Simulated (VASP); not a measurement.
Set up this calculation in VASP 6.6.1, as the native input.

| Quantity | Value |
| --- | --- |
| Task | single point |
| Functional | PBE |
| Potentials or basis | VASP PAW PBE potentials, release 64 (Rb_sv, Ba_sv, S) |
| Cutoff | 520 eV |
| k mesh | 4 × 2 × 2 |
| Occupations | gaussian, width 0.1 eV |
| Spin | no spin polarisation |
| Dipole correction | no |
| Further INCAR settings | ALGO = Normal; EDIFF = 1e-06; NBANDS = 51 |

The structure of Rb2BaS2 lies in POSCAR:

```
Rb2BaS2
1.0
    2.4687559129     -4.2760106726      0.0000000000
   -7.4062677386     -4.2760106726      0.0000000000
    0.0000000000      0.0000000000     -8.6244044963
Rb Ba S
4 2 4
Direct
    0.0000000000      0.6666666667      0.6395764812
    0.5000000000      0.1666666667      0.6395764812
    0.5000000000      0.8333333333      0.3604235188
    1.0000000000      0.3333333333      0.3604235188
    0.5000000000      0.5000000000      0.0000000000
    0.0000000000      0.0000000000      0.0000000000
    0.0000000000      0.6666666667      0.1979345336
    0.5000000000      0.1666666667      0.1979345336
    0.5000000000      0.8333333333      0.8020654664
    1.0000000000      0.3333333333      0.8020654664
```

The input as run:

INCAR

```
PREC = Accurate
ENCUT = 520
EDIFF = 1E-6
ISMEAR = 0
SIGMA = 0.1
LREAL = False
LASPH = True
NELM = 100
ALGO = Normal
ISIF = 2
LWAVE = False
LCHARG = False
GGA = PE
NBANDS = 51
```

KPOINTS

```
Automatic mesh
0
Gamma
  4 2 2
```

Potentials or basis: VASP PAW PBE potentials, release 64 (Rb_sv, Ba_sv, S).

Launch:

```sh
$ cat potpaw_PBE.64/Rb_sv/POTCAR potpaw_PBE.64/Ba_sv/POTCAR potpaw_PBE.64/S/POTCAR > POTCAR
$ mpirun -np 1 vasp_std > vasp.out
```

It gave:

The pressure is 0.2 GPa, the largest force is 0.040 eV/Å and the band gap on the k mesh is 2.30 eV.

Caveat: spin-orbit coupling is left out, which moves the levels of the heavy elements.

It took 2.2 min on 1 thread of Intel(R) Xeon(R) 6975P-C (Granite Rapids), with other jobs on the host, peak memory 0.52 GiB.
